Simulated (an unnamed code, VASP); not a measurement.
# One calculation of Fe, two programs

```
CELL_PARAMETERS angstrom
-1.36691 1.36691 1.36691
1.36691 -1.36691 1.36691
1.36691 1.36691 -1.36691
ATOMIC_POSITIONS crystal
Fe 0.00000 0.00000 0.00000
```

Change from the starting cell: volume scaled by 0.85, start moments a quarter as large, PAW files.

Alike in both runs: task single point; functional r2SCAN; k mesh 14 × 14 × 14; occupations fermi-dirac, width 0.05 eV; collinear spin.

```csv
,VASP,unnamed code
version,VASP 6.6.1,unnamed code
potentials or method,"VASP PAW PBE potentials, release 64 (Fe)","PAW with the unnamed code's default frozen-core files, scalar-relativistic"
plane-wave cutoff (eV),660,500
valence electrons in the cell,8,16
```

```csv
,VASP,unnamed code,unnamed code less VASP
pressure (GPa),28.2,27.0,-1.23
net moment per atom (μB),2.31,2.26,-0.050
size of the moment on the site where the two differ most (μB),2.33,2.37,+0.046
```

VASP's potentials were made for PBE, not for r2SCAN. Site moments also hang on the region over which each program counts them. With one functional, cell and mesh, what is left measures potentials, basis and numerics. VASP's potentials hold 8 valence electrons a cell and the unnamed code's 16, so a difference there can come from the potentials and not from the codes. The unnamed code's warnings: stability check not made.

Cost of the runs:

- unnamed code: 11 s of wall time on 1 thread of an Intel Xeon Platinum 8488C (Sapphire Rapids), started by `dft run input.yaml --threads 1 --pin off --max-ram 3072MiB --backend cpu --events-out ev --progress --plain --runs-dir out`.

Each time is that of a single run on a shared host, so it is rough. A run may also have computed things that aren't shown. The unnamed code was a development build.
